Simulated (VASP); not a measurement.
**Te2W: single point with PBEsol+D4**

Te2W, a slab with vacuum:

```xyz
3
Lattice="3.4957 0.0000 0.0000 -1.7478 3.0274 0.0000 0.0000 0.0000 23.2400" Properties=species:S:1:pos:R:3 pbc="T T T"
Te    1.7478    1.0091    7.6056
Te    1.7478    1.0091   11.2234
W     0.0000    2.0182    9.4103
```

| Property | Result |
| --- | --- |
| Program | VASP 6.6.1 |
| Task | single point |
| Functional | PBEsol |
| Dispersion | D4 |
| Potentials or basis | VASP PAW PBE potentials, release 64 (Te, W_sv) |
| Cutoff | 400 eV |
| k mesh | 12 × 12 × 1 |
| Occupations | gaussian, width 0.04 eV |
| Spin | no spin polarisation |
| Dipole correction | yes |
| Further INCAR settings | ALGO = Normal; EDIFF = 1e-06; NBANDS = 20; NELMDL = -8 |

```
Largest force              : 0.103 eV/Å
Band gap on the k mesh     : 1.20 eV
Dispersion energy per atom : -0.228 eV
```

Forces on the atoms (eV/Å):
```
Te   0.000  0.000 -0.056
Te   0.000  0.000 -0.047
W    0.000  0.000  0.103
```

Levels at points of the mesh, in eV from the valence-band top:
```csv
k point,band 10,band 11,band 12,band 13,band 14,band 15,band 16,band 17
"(0.00, 0.00, 0.00)",-1.80,-0.85,-0.85,-0.61,3.27,3.27,3.57,3.57
"(0.50, 0.00, 0.00)",-2.47,-1.85,-1.02,-0.41,1.88,2.16,2.99,3.50
```

Run time: 81 s on 1 thread of Intel(R) Xeon(R) Processor (Emerald Rapids), with other jobs on the host, peak memory 0.3 GiB.

Caveat: the PAW data sets were made with another functional, which shifts forces and pressure a little; spin-orbit coupling is left out, which moves the levels of the heavy elements.
